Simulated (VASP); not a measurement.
Write the native input for VASP 6.6.1 that does the following.

| Property | Result |
| --- | --- |
| Task | band structure |
| Functional | r2SCAN |
| Potentials or basis | VASP PAW PBE potentials, release 64 (Tl_d, Cl) |
| Cutoff | 520 eV |
| k mesh | 9 × 9 × 9 |
| Occupations | gaussian, width 0.03 eV |
| Spin | no spin polarisation |
| Tolerance level | tight |
| Purpose | bands |
| Route | KPOINTS_OPT |
| Further INCAR settings | ALGO = Normal; EDIFF = 1e-07; NBANDS = 22 |

The structure of TlCl lies in POSCAR:

```
TlCl
1.0
    3.8340000000      0.0000000000      0.0000000000
    0.0000000000      3.8340000000      0.0000000000
    0.0000000000      0.0000000000      3.8340000000
Tl Cl
1 1
Direct
    0.0000000000      0.0000000000      0.0000000000
    0.5000000000      0.5000000000      0.5000000000
```

The input as run:

INCAR

```
SYSTEM = TlCl
ALGO = Normal
EDIFF = 1E-7
EFERMI = MIDGAP
ENCUT = 520
GGA_COMPAT = .False.
ISMEAR = 0
LASPH = .True.
LCHARG = .False.
LMIXTAU = .True.
LREAL = .False.
LWAVE = .False.
METAGGA = R2SCAN
NBANDS = 22
NELM = 120
PREC = Accurate
SIGMA = 0.03
```

KPOINTS

```
Automatic mesh
0
Gamma
  9 9 9
  0 0 0
```

KPOINTS_OPT

```
path GXMGRX,MR
32
line-mode
reciprocal
 0.0000000000  0.0000000000  0.0000000000  G
 0.0000000000  0.5000000000  0.0000000000  X

 0.0000000000  0.5000000000  0.0000000000  X
 0.5000000000  0.5000000000  0.0000000000  M

 0.5000000000  0.5000000000  0.0000000000  M
 0.0000000000  0.0000000000  0.0000000000  G

 0.0000000000  0.0000000000  0.0000000000  G
 0.5000000000  0.5000000000  0.5000000000  R

 0.5000000000  0.5000000000  0.5000000000  R
 0.0000000000  0.5000000000  0.0000000000  X

 0.5000000000  0.5000000000  0.0000000000  M
 0.5000000000  0.5000000000  0.5000000000  R
```

Potentials or basis: VASP PAW PBE potentials, release 64 (Tl_d, Cl).

Launch:

```sh
$ cat potpaw_PBE.64/Tl_d/POTCAR potpaw_PBE.64/Cl/POTCAR > POTCAR
$ mpirun -np 1 vasp_std > vasp.out
```

It gave:

```yaml
Pressure: 0.0 GPa
Band_gap_on_the_k_mesh: 2.78 eV
Band_gap_along_the_path: 2.51 eV
```

Caveat: the PAW data sets were made with another functional, which shifts forces and pressure a little; spin-orbit coupling is left out, which moves the levels of the heavy elements; the mesh misses the band edges, which the band path finds closer together.

Wall time 4.5 min on 1 thread of Intel(R) Xeon(R) 6975P-C (Granite Rapids), on a shared host, peak memory 0.22 GiB.
